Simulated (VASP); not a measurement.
# Rh2O (antifluorite type) (Fm-3m) in VASP: notebook

The runs below take Rh2O (antifluorite type) through single point, with PBE.

Program: VASP 6.6.1. These are calculated values, not measurements. Logs are shortened: lines on timing, memory, paths and dates and some standing lists are left out, and cuts for length are marked.

## Step 1: The cell of the first run

The structure is cubic, space group Fm-3m (No. 225). Conventional cell: a = 5.448 Å, b = 5.448 Å, c = 5.448 Å, α = 90.00°, β = 90.00°, γ = 90.00°. Within 3.1 Å of Rh (site symmetry -43m) lie 4 O at 2.36 Å and 6 Rh at 2.72 Å. Within 3.1 Å of O (site symmetry m-3m) lie 8 Rh at 2.36 Å.

## Step 2: Single point, PBE

Contents of INCAR:

```
PREC = Accurate ; ENCUT = 520
EDIFF = 1E-7 ; ISMEAR = -1
SIGMA = 0.06122561905347299 ; LREAL = False
LASPH = True ; NELM = 80
ALGO = Normal ; ISIF = 2
LWAVE = False ; LCHARG = False
GGA = PE ; NBANDS = 25
```

Contents of KPOINTS:

```
Automatic mesh
0
Gamma
  12 12 12
```

Contents of POSCAR:

```
Rh2O
1.0
    0.0000000000      2.7238056655      2.7238056655
    2.7238056655      0.0000000000      2.7238056655
    2.7238056655      2.7238056655      0.0000000000
Rh O
2 1
Direct
    0.2500000000      0.2500000000      0.2500000000
    0.7500000000      0.7500000000      0.7500000000
    0.0000000000      0.0000000000      0.0000000000
```

Potentials or basis: VASP PAW PBE potentials, release 64 (Rh_pv, O).

On the command line:

```
$ cat potpaw_PBE.64/Rh_pv/POTCAR potpaw_PBE.64/O/POTCAR > POTCAR
$ mpirun -np 1 vasp_std > vasp.out
```

OUTCAR:

```text
PREC = Accurate
   ENCUT = 520
   EDIFF = 1E-7
   ISMEAR = -1
   LREAL = False
   LASPH = True
   NELM = 80
   ISIF = 2
   GGA = PE

 ion  position               nearest neighbor table
   1  0.250  0.250  0.250-   3 2.36   3 2.36   3 2.36   3 2.36   2 2.72   2 2.72   2 2.72   2 2.72
                             2 2.72   2 2.72
   2  0.750  0.750  0.750-   3 2.36   3 2.36   3 2.36   3 2.36   1 2.72   1 2.72   1 2.72   1 2.72
                             1 2.72   1 2.72
   3  0.000  0.000  0.000-   2 2.36   2 2.36   2 2.36   1 2.36   1 2.36   1 2.36   2 2.36   1 2.36

  LATTYP: Found a face centered cubic cell.
 ALAT       =     5.4476113310

  Lattice vectors:

 A1 = (   0.0000000000,   2.7238056655,   2.7238056655)
 A2 = (   2.7238056655,   0.0000000000,   2.7238056655)
 A3 = (   2.7238056655,   2.7238056655,   0.0000000000)

Analysis of symmetry for initial positions (statically):
=====================================================================
 Subroutine PRICEL returns:
 Original cell was already a primitive cell.

 Routine SETGRP: Setting up the symmetry group for a
 face centered cubic supercell.

 Subroutine GETGRP returns: Found 48 space group operations
 (whereof 48 operations were pure point group operations)
 out of a pool of 48 trial point group operations.

The static configuration has the point symmetry O_h .

Analysis of symmetry for dynamics (positions and initial velocities):
=====================================================================
 Subroutine PRICEL returns:
 Original cell was already a primitive cell.

 Routine SETGRP: Setting up the symmetry group for a
 face centered cubic supercell.

 Subroutine GETGRP returns: Found 48 space group operations
 (whereof 48 operations were pure point group operations)
 out of a pool of 48 trial point group operations.

The dynamic configuration has the point symmetry O_h .

 Subroutine INISYM returns: Found 48 space group operations
 (whereof 48 operations are pure point group operations),
 and found     1 'primitive' translations

----------------------------------------------------------------------------------------

                                     Primitive cell

  volume of cell :      40.4165

  direct lattice vectors                    reciprocal lattice vectors
     0.000000000  2.723805666  2.723805666    -0.183566694  0.183566694  0.183566694
     2.723805666  0.000000000  2.723805666     0.183566694 -0.183566694  0.183566694
     2.723805666  2.723805666  0.000000000     0.183566694  0.183566694 -0.183566694
[... 85 lines left out ...]
   NELM   =     80;   NELMIN=  2; NELMDL= -5     # of ELM steps
   EDIFF  = 0.1E-06   stopping-criterion for ELM
   LREAL  =      F    real-space projection
   EDIFFG = 0.1E-05   stopping-criterion for IOM
   NSW    =      0    number of steps for IOM
   IBRION =     -1    ionic relax: 0-MD 1-quasi-New 2-CG
   NFREE  =      0    steps in history (QN), initial steepest desc. (CG)
   ISIF   =      2    stress and relaxation
   ISYM   =      2    0-nonsym 1-usesym 2-fastsym
   POTIM  = 0.5000    time-step for ionic-motion
   TEBEG  =    0.0;   TEEND  =   0.0 temperature during run
   PSTRESS=    0.0 pullay stress
   NELECT =      36.0000    total number of electrons
   NUPDOWN=      -1.0000    fix difference up-down
   EMIN   =  10.00;   EMAX   =-10.00  energy-range for DOS
   EFERMI =   0.00;   METHOD = LEGACY
   ISMEAR =    -1;   SIGMA  =   0.06  broadening in eV -4-tet -1-fermi 0-gaus
   EFERMI_NEDOS =   21; number of points for ismear=-14 and -15
   IALGO  =     38    algorithm
   IMIX   =      4    mixing-type and parameters
     AMIX     =   0.40;   BMIX     =  1.00
     AMIX_MAG =   1.60;   BMIX_MAG =  1.00
  volume/ion in A,a.u.               =      13.47        90.91
  Fermi-wavevector in a.u.,A,eV,Ry     =   1.575153  2.976608 33.757531  2.481109
  Thomas-Fermi vector in A             =   2.676180
   LORBIT       =      0    0 simple, 1 ext, 2 COOP (PROOUT), +10 PAW based schemes
   GGA     = PE    functional components
   LHFCALC =     F    Hartree Fock is set to
   AEXX    =    0.0000 exact exchange contribution
   IVDW    =     0    specifies the selected vdW correction
   LEPSILON=     F    determine dielectric tensor
   LRPA    =     F    only Hartree local field effects (RPA)
 non-spin polarized calculation
  energy-cutoff  :      520.00
  volume of cell :       40.42
 maximum number of plane-waves:      1113
 NGX is ok and might be reduce to    30

 number of electron      36.0000007 magnetization

 Free energy of the ion-electron system (eV)
  ---------------------------------------------------
  ext. energy  EPLUGINS =         0.00000000
  ---------------------------------------------------
  free energy    TOTEN  =       -17.52777649 eV

  energy without entropy =      -17.47299102  energy(sigma->0) =      -17.50038375

 E-fermi :   8.4244     XC(G=0): -12.6059

 val. band max:        8.4222157941   @ k =  -0.4167   0.4167   0.0000
 cond. band min:       8.4274666850   @ k =  -0.1667   0.0833   0.0000
 fundamental gap:      0.0052508909
 Fermi energy:         8.4243622673

 k-point     1 :       0.0000    0.0000    0.0000
  band No.  band energies     occupation
      1     -37.9167      2.00000
      2     -37.9167      2.00000
      3     -37.9167      2.00000
      4     -37.6463      2.00000
      5     -37.6463      2.00000
      6     -37.6463      2.00000
[... 661 lines left out ...]
     24      19.0702      0.00000
     25      21.6085      0.00000

 [... further k-points ...]

------------------------ aborting loop because EDIFF is reached ----------------------------------------

  FORCE on cell =-STRESS in cart. coord.  units (eV):
  Direction    XX          YY          ZZ          XY          YZ          ZX
  --------------------------------------------------------------------------------------
  -------------------------------------------------------------------------------------
  Total       -1.6295120     -1.6295120     -1.6295120     -0.0000000     -0.0000000     -0.0000000
  in kB      -64.5966210    -64.5966210    -64.5966210     -0.0000000     -0.0000000     -0.0000000
  external PRESSURE =     -64.5966210 kB  Pullay stress =       0.0000000 kB

 VOLUME and BASIS-vectors are now :
 -----------------------------------------------------------------------------
  energy-cutoff  :      520.00
  volume of cell :       40.42
      direct lattice vectors                 reciprocal lattice vectors
     0.000000000  2.723805666  2.723805666    -0.183566694  0.183566694  0.183566694
     2.723805666  0.000000000  2.723805666     0.183566694 -0.183566694  0.183566694
     2.723805666  2.723805666  0.000000000     0.183566694  0.183566694 -0.183566694

 POSITION                                       TOTAL-FORCE (eV/Angst)
 -----------------------------------------------------------------------------------
      1.36190      1.36190      1.36190         0.000000     -0.000000      0.000000
      4.08571      4.08571      4.08571         0.000000     -0.000000      0.000000
      0.00000      0.00000      0.00000        -0.000000      0.000000     -0.000000
 -----------------------------------------------------------------------------------
    total drift:                               -0.000000      0.000000      0.000000

  FREE ENERGIE OF THE ION-ELECTRON SYSTEM (eV)
  ---------------------------------------------------
  free  energy   TOTEN  =       -17.5277764896 eV

  energy  without entropy=      -17.4729910182  energy(sigma->0) =      -17.50038375
```

stdout:

```text
POSCAR found type information on POSCAR RhO
 POSCAR found :  2 types and       3 ions
 scaLAPACK will be used
 LDA part: xc-table for (Slater+PW92), standard interpolation
 POSCAR, INCAR and KPOINTS ok, starting setup
 FFT: planning ... GRIDC
 FFT: planning ... GRID_SOFT
 FFT: planning ... GRID
 WAVECAR not read
 entering main loop
```

Wall time 1.7 min (1 thread of AMD EPYC 9755, shared host); peak memory 0.18 GiB.

What came out:

| Quantity | Value |
| --- | --- |
| Free energy | -17.5278 eV |
| Pressure | -6.5 GPa |
| Band gap on the k mesh | zero (bands 18 and 19 overlap by 0.51 eV) |

Caveat: the cell stands under tension.

## Step 3: Single point, PBE

This run uses another cell than the first one, of 13.73 Å³/atom.

Contents of INCAR:

```
SYSTEM = Rh2O
PREC = Accurate ; ENCUT = 520
EDIFF = 1E-6 ; ISMEAR = -1
SIGMA = 0.06122561905347299 ; LREAL = .FALSE.
LASPH = .TRUE. ; NELM = 60
ALGO = Normal ; ISIF = 2
LWAVE = .FALSE. ; LCHARG = .FALSE.
GGA = PE ; NBANDS = 25
```

Contents of KPOINTS:

```
Automatic mesh
0
G
  12 12 12
  0 0 0
```

Contents of POSCAR:

```
Rh2O
1.0
    0.0000000000      2.7411552139      2.7411552139
    2.7411552139      0.0000000000      2.7411552139
    2.7411552139      2.7411552139      0.0000000000
Rh O
2 1
Direct
    0.2500000000      0.2500000000      0.2500000000
    0.7500000000      0.7500000000      0.7500000000
    0.0000000000      0.0000000000      0.0000000000
```

Potentials or basis: VASP PAW PBE potentials, release 64 (Rh_pv, O).

On the command line:

```
$ cat potpaw_PBE.64/Rh_pv/POTCAR potpaw_PBE.64/O/POTCAR > POTCAR
$ mpirun -np 1 vasp_std > vasp.out
```

OUTCAR:

```text
SYSTEM = Rh2O
   PREC = Accurate
   ENCUT = 520
   EDIFF = 1E-6
   ISMEAR = -1
   LREAL = .FALSE.
   LASPH = .TRUE.
   NELM = 60
   ISIF = 2
   GGA = PE

 ion  position               nearest neighbor table
   1  0.250  0.250  0.250-   3 2.37   3 2.37   3 2.37   3 2.37   2 2.74   2 2.74   2 2.74   2 2.74
                             2 2.74   2 2.74
   2  0.750  0.750  0.750-   3 2.37   3 2.37   3 2.37   3 2.37   1 2.74   1 2.74   1 2.74   1 2.74
                             1 2.74   1 2.74
   3  0.000  0.000  0.000-   2 2.37   2 2.37   2 2.37   1 2.37   2 2.37   1 2.37   1 2.37   1 2.37

  LATTYP: Found a face centered cubic cell.
 ALAT       =     5.4823104278

  Lattice vectors:

 A1 = (   0.0000000000,   2.7411552139,   2.7411552139)
 A2 = (   2.7411552139,   0.0000000000,   2.7411552139)
 A3 = (   2.7411552139,   2.7411552139,   0.0000000000)

Analysis of symmetry for initial positions (statically):
=====================================================================
 Subroutine PRICEL returns:
 Original cell was already a primitive cell.

 Routine SETGRP: Setting up the symmetry group for a
 face centered cubic supercell.

 Subroutine GETGRP returns: Found 48 space group operations
 (whereof 48 operations were pure point group operations)
 out of a pool of 48 trial point group operations.

The static configuration has the point symmetry O_h .

Analysis of symmetry for dynamics (positions and initial velocities):
=====================================================================
 Subroutine PRICEL returns:
 Original cell was already a primitive cell.

 Routine SETGRP: Setting up the symmetry group for a
 face centered cubic supercell.

 Subroutine GETGRP returns: Found 48 space group operations
 (whereof 48 operations were pure point group operations)
 out of a pool of 48 trial point group operations.

The dynamic configuration has the point symmetry O_h .

 Subroutine INISYM returns: Found 48 space group operations
 (whereof 48 operations are pure point group operations),
 and found     1 'primitive' translations
[... 115 lines left out ...]
   IMIX   =      4    mixing-type and parameters
     AMIX     =   0.40;   BMIX     =  1.00
     AMIX_MAG =   1.60;   BMIX_MAG =  1.00
  volume/ion in A,a.u.               =      13.73        92.66
  Fermi-wavevector in a.u.,A,eV,Ry     =   1.565184  2.957769 33.331561  2.449801
  Thomas-Fermi vector in A             =   2.667697
   LORBIT       =      0    0 simple, 1 ext, 2 COOP (PROOUT), +10 PAW based schemes
   GGA     = PE    functional components
   LHFCALC =     F    Hartree Fock is set to
   AEXX    =    0.0000 exact exchange contribution
   IVDW    =     0    specifies the selected vdW correction
   LEPSILON=     F    determine dielectric tensor
   LRPA    =     F    only Hartree local field effects (RPA)
 non-spin polarized calculation
  energy-cutoff  :      520.00
  volume of cell :       41.19
 maximum number of plane-waves:      1125
 NGX is ok and might be reduce to    30

 number of electron      36.0000002 magnetization

 Free energy of the ion-electron system (eV)
  ---------------------------------------------------
  ext. energy  EPLUGINS =         0.00000000
  ---------------------------------------------------
  free energy    TOTEN  =       -17.49043996 eV

  energy without entropy =      -17.43419117  energy(sigma->0) =      -17.46231557

 E-fermi :   8.1392     XC(G=0): -12.4911

 val. band max:        8.1356052486   @ k =  -0.4167   0.4167   0.0000
 cond. band min:       8.1409208034   @ k =  -0.1667   0.0833   0.0000
 fundamental gap:      0.0053155548
 Fermi energy:         8.1392214542

 k-point     1 :       0.0000    0.0000    0.0000
  band No.  band energies     occupation
      1     -38.1504      2.00000
      2     -38.1504      2.00000
      3     -38.1504      2.00000
      4     -37.8970      2.00000
      5     -37.8970      2.00000
      6     -37.8970      2.00000
[... 661 lines left out ...]
     24      18.6612      0.00000
     25      21.1515      0.00000

 [... further k-points ...]

------------------------ aborting loop because EDIFF is reached ----------------------------------------

  FORCE on cell =-STRESS in cart. coord.  units (eV):
  Direction    XX          YY          ZZ          XY          YZ          ZX
  --------------------------------------------------------------------------------------
  -------------------------------------------------------------------------------------
  Total       -2.3603829     -2.3603829     -2.3603829     -0.0000000      0.0000000     -0.0000000
  in kB      -91.8041183    -91.8041183    -91.8041183     -0.0000000      0.0000000     -0.0000000
  external PRESSURE =     -91.8041183 kB  Pullay stress =       0.0000000 kB

 VOLUME and BASIS-vectors are now :
 -----------------------------------------------------------------------------
  energy-cutoff  :      520.00
  volume of cell :       41.19
      direct lattice vectors                 reciprocal lattice vectors
     0.000000000  2.741155214  2.741155214    -0.182404848  0.182404848  0.182404848
     2.741155214  0.000000000  2.741155214     0.182404848 -0.182404848  0.182404848
     2.741155214  2.741155214  0.000000000     0.182404848  0.182404848 -0.182404848

 POSITION                                       TOTAL-FORCE (eV/Angst)
 -----------------------------------------------------------------------------------
      1.37058      1.37058      1.37058        -0.000000     -0.000000      0.000000
      4.11173      4.11173      4.11173         0.000000      0.000000     -0.000000
      0.00000      0.00000      0.00000         0.000000      0.000000      0.000000
 -----------------------------------------------------------------------------------
    total drift:                               -0.000000      0.000000      0.000000

  FREE ENERGIE OF THE ION-ELECTRON SYSTEM (eV)
  ---------------------------------------------------
  free  energy   TOTEN  =       -17.4904399583 eV

  energy  without entropy=      -17.4341911723  energy(sigma->0) =      -17.46231557
```

stdout:

```text
POSCAR found type information on POSCAR RhO
 POSCAR found :  2 types and       3 ions
 scaLAPACK will be used
 LDA part: xc-table for (Slater+PW92), standard interpolation
 POSCAR, INCAR and KPOINTS ok, starting setup
 FFT: planning ... GRIDC
 FFT: planning ... GRID_SOFT
 FFT: planning ... GRID
 WAVECAR not read
 entering main loop
```

Wall time 74 s (1 thread of AMD EPYC 9755, shared host); peak memory 0.17 GiB.

What came out:

```yaml
Free_energy: -17.4904 eV
Pressure: -9.2 GPa
Band_gap_on_the_k_mesh: zero (bands 18 and 19 overlap by 0.49 eV)
```

Caveat: the cell stands under tension.

## Step 4: Single point, PBE

This run uses another cell than the first one, of 12.18 Å³/atom.

Contents of INCAR:

```
PREC = Accurate ; ENCUT = 520
EDIFF = 1E-6 ; ISMEAR = -1
SIGMA = 0.06122561905347299 ; LREAL = F
LASPH = T ; NELM = 60
ALGO = Normal ; ISIF = 2
LWAVE = F ; LCHARG = F
GGA = PE ; NBANDS = 25
```

Contents of KPOINTS:

```
Automatic mesh
0
Gamma
  18 18 18
```

Contents of POSCAR:

```
Rh2O
1.0
    0.0000000000      2.6335462936      2.6335462936
    2.6335462936      0.0000000000      2.6335462936
    2.6335462936      2.6335462936      0.0000000000
Rh O
2 1
Direct
    0.2500000000      0.2500000000      0.2500000000
    0.7500000000      0.7500000000      0.7500000000
    0.0000000000      0.0000000000      0.0000000000
```

On the command line:

```
$ cat potpaw_PBE.64/Rh_pv/POTCAR potpaw_PBE.64/O/POTCAR > POTCAR
$ mpirun -np 1 vasp_std > vasp.out
```

It took 3.1 min on 1 thread of AMD EPYC 9755, shared host; peak memory 0.23 GiB.

Results (log left out):

```
Free energy            : -17.4625 eV
Pressure               : 13.5 GPa
Band gap on the k mesh : zero (bands 18 and 19 overlap by 0.68 eV)
```

Levels at points of the mesh, in eV from the Fermi level:
```
           k point  band 15  band 16  band 17  band 18  band 19  band 20  band 21  band 22
(0.00, 0.00, 0.00)    -0.10    -0.10    -0.01    -0.01    -0.01     1.49     1.49     9.53
(0.50, 0.00, 0.00)    -2.16    -1.92    -1.92    -1.14     0.80     0.80     1.66     3.99
(0.50, 0.50, 0.00)    -1.52    -0.93    -0.93    -0.51     0.19     1.38     3.43     6.93
```

Caveat: the cell stands under pressure.

## Step 5: Single point, PBE

This run uses another cell than the first one, of 12.44 Å³/atom.

Contents of INCAR:

```
PREC = Accurate ; ENCUT = 520
EDIFF = 1E-6 ; ISMEAR = -1
SIGMA = 0.06122561905347299 ; LREAL = False
LASPH = True ; NELM = 100
ALGO = Normal ; ISIF = 2
LWAVE = False ; LCHARG = True
GGA = PE ; LELF = True
LVHAR = True ; NBANDS = 25
```

KPOINTS is that of step 4.

Contents of POSCAR:

```
Rh2O
1.0
    0.0000000000      2.6520930053      2.6520930053
    2.6520930053      0.0000000000      2.6520930053
    2.6520930053      2.6520930053      0.0000000000
Rh O
2 1
Direct
    0.2500000000      0.2500000000      0.2500000000
    0.7500000000      0.7500000000      0.7500000000
    0.0000000000      0.0000000000      0.0000000000
```

On the command line:

```
$ cat potpaw_PBE.64/Rh_pv/POTCAR potpaw_PBE.64/O/POTCAR > POTCAR
$ mpirun -np 1 vasp_std > vasp.out
```

It took 2.8 min on 1 thread of AMD EPYC 9755, shared host; peak memory 0.23 GiB.

Results (log left out):

```yaml
Free_energy: -17.5164 eV
Pressure: 8.5 GPa
Band_gap_on_the_k_mesh: zero (bands 18 and 19 overlap by 0.65 eV)
```

Levels at points of the mesh, in eV from the Fermi level:
| k point | band 15 | band 16 | band 17 | band 18 | band 19 | band 20 | band 21 | band 22 |
| --- | --- | --- | --- | --- | --- | --- | --- | --- |
| (0.00, 0.00, 0.00) | -0.09 | -0.09 | -0.02 | -0.02 | -0.02 | 1.43 | 1.43 | 9.41 |
| (0.50, 0.00, 0.00) | -2.09 | -1.86 | -1.86 | -1.11 | 0.78 | 0.78 | 1.61 | 3.93 |
| (0.50, 0.50, 0.00) | -1.47 | -0.89 | -0.89 | -0.49 | 0.18 | 1.33 | 3.38 | 6.77 |

Caveat: the cell stands under pressure.

## Step 6: Summary

```tsv
cell	k mesh	gap on the mesh (eV)	pressure (GPa)
a = 3.852 Å, angles 60.0°, 3 atoms	12 × 12 × 12	none	-6.5
a = 3.877 Å, angles 60.0°, 3 atoms	12 × 12 × 12	none	-9.2
a = 3.724 Å, angles 60.0°, 3 atoms	18 × 18 × 18	none	13.5
a = 3.751 Å, angles 60.0°, 3 atoms	18 × 18 × 18	none	8.5
```

Alike in all rows: task single point; level PBE; potentials or basis VASP PAW PBE potentials, release 64 (Rh_pv, O); no spin polarisation; cutoff (eV) 520; smearing fermi-dirac 0.0612256 eV.

Caveats: the cell stands under tension (at least some runs); the cell stands under pressure (at least some runs).

Total energies depend on the potentials used, so only differences within one code and one set of settings carry meaning.
